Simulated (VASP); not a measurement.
Wanted: the native input for a VASP 6.6.1 run.

```
Task                   : single point
Functional             : LDA
Potentials or basis    : VASP PAW LDA potentials, release 64 (Ta_pv, C)
Cutoff                 : 600 eV
k mesh                 : 16 × 16 × 16
Occupations            : fermi-dirac, width 0.15 eV
Spin                   : no spin polarisation
Dipole correction      : no
Further INCAR settings : ALGO = Normal; EDIFF = 1e-06; NBANDS = 14
```

The structure of TaC lies in POSCAR:

```
TaC
1.0
    0.0000000000      2.1672657021      2.1672657021
    2.1672657021      0.0000000000      2.1672657021
    2.1672657021      2.1672657021      0.0000000000
Ta C
1 1
Direct
    0.0000000000      0.0000000000      0.0000000000
    0.5000000000      0.5000000000      0.5000000000
```

These files were run (other wordings do the same):

INCAR

```
  PREC = Accurate
  ENCUT = 600
  EDIFF = 1E-6
  ISMEAR = -1
  SIGMA = 0.15
  LREAL = False
  LASPH = True
  NELM = 120
  ALGO = Normal
  ISIF = 2
  LWAVE = False
  LCHARG = False
  NBANDS = 14
  GGA_COMPAT = False
```

KPOINTS

```
Automatic mesh
0
Gamma
  16 16 16
```

Potentials or basis: VASP PAW LDA potentials, release 64 (Ta_pv, C).

Run with:

```sh
$ cat potpaw_LDA.64/Ta_pv/POTCAR potpaw_LDA.64/C/POTCAR > POTCAR
$ mpirun -np 1 vasp_std > vasp.out
```

Results of the run:

- Pressure: 24.2 GPa
- Band gap on the k mesh: zero (an odd number of electrons rules out a gap without spin polarisation)

Caveat: the cell stands under pressure; spin-orbit coupling is left out, which moves the levels of the heavy elements; an odd number of electrons without spin polarisation forces a metal; a magnetic or distorted state may lie lower.

Run time: 120 s on 1 thread of Intel Xeon 8259CL (shared host), peak memory 0.14 GiB.
